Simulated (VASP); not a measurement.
Input of a VASP 6.6.1 run:

INCAR

```
SYSTEM = HoNbSe3
  ALGO = Normal
  EDIFF = 1E-6
  ENCUT = 500
  GGA = PE
  GGA_COMPAT = .False.
  ISIF = 2
  ISMEAR = 0
  LASPH = .True.
  LCHARG = .True.
  LELF = .True.
  LMAXMIX = 6
  LREAL = .False.
  LVHAR = .True.
  LWAVE = .False.
  NBANDS = 28
  NELM = 200
  PREC = Accurate
  SIGMA = 0.1
```

KPOINTS

```
k-points
0
Gamma
  10 10 4
  0 0 0
```

File POSCAR:

```
HoNbSe3
1.0
    4.1878472182      0.0000000000      0.0000000000
    0.0000000000      4.1878472182      0.0000000000
    0.0000000000      0.0000000000      9.7336035046
Ho Nb Se
1 1 3
Direct
    0.0000000000      0.0000000000      0.0000000000
    0.5000000000      0.5000000000      0.0000000000
    0.5000000000      0.5000000000      0.7551279151
    0.5000000000      0.5000000000      0.2448720849
    0.5000000000      0.5000000000      0.5000000000
```

Potentials or basis: VASP PAW PBE potentials, release 64 (Ho_3, Nb_sv, Se), 4f in core.

The run is started by

```bash
$ cat potpaw_PBE.64/Ho_3/POTCAR potpaw_PBE.64/Nb_sv/POTCAR potpaw_PBE.64/Se/POTCAR > POTCAR
$ mpirun -np 1 vasp_std > vasp.out
```

**Question.** What does it give for the band gap on the k mesh?

**Answer.** Zero (bands 20 and 21 overlap by 1.04 eV).

**Question.** Predict the pressure.

**Answer.** 0.0 GPa.

Forces in eV/Å, atoms in the order of the input:
```
Ho   0.000  0.000  0.000
Nb   0.000  0.000  0.000
Se   0.000  0.000  0.011
Se   0.000  0.000 -0.011
Se   0.000  0.000  0.000
```

Caveat: spin-orbit coupling is left out, which moves the levels of the heavy elements; the 4f electrons are frozen in the core, so they carry no moment and show no levels; the run has no spin polarisation. With open d or f shells a metallic result of PBE can be an artefact of self-interaction; +U or a hybrid may open a gap.

Cost: the PBE single point behind this (5 atoms in its input) took 5.6 min on one MPI rank of Intel Xeon Platinum 8488C (Sapphire Rapids). The host was shared with other jobs.
